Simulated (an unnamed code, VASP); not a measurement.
# Two plane-wave programs on Si

```
Si
1.0
     2.75340    0.00000    0.00000
    -1.37670    2.38452    0.00000
     0.00000    0.00000    9.13559
Si
4
Direct
  0.00000 0.00000 0.00000
  0.00000 0.00000 0.50000
  0.33333 0.66667 0.25000
  0.66667 0.33333 0.75000
```

Alike in both runs: task single point; functional LDA; k mesh 15 × 15 × 4; occupations fermi-dirac, width 0.1 eV; no spin polarisation.

|  | VASP | unnamed code |
| --- | --- | --- |
| version | VASP 6.6.1 | unnamed code |
| potentials or method | VASP PAW LDA potentials, release 64 (Si), cutoff 520 eV | plane waves (420 eV) with PAW, scalar-relativistic |
| valence electrons in the cell | 16 | 16 |

|  | VASP | unnamed code | unnamed code less VASP |
| --- | --- | --- | --- |
| pressure (GPa) | -6.1 | -6.1 | -0.04 |
| traceless stress, the component that is largest in VASP (GPa) | 1.25 | 1.25 | -0.006 |

LDA's correlation is that of Perdew and Zunger in VASP and of Perdew and Wang (1992) in the unnamed code.

Time and hardware:

|  | VASP | unnamed code |
| --- | --- | --- |
| wall time | not given | 2.1 s |
| run on | 1 core | 2 threads |
| processor | Intel Xeon Platinum 8559C (Emerald Rapids) | Arm Neoverse V1 |
| launch command | `mpirun -np 1 vasp_std > vasp.out` | not recorded |

Each time is that of a single run on a host shared with other jobs, which can slow it. A time includes anything else that the run computed. The unnamed code was a development build. These times show the scale of the cost.
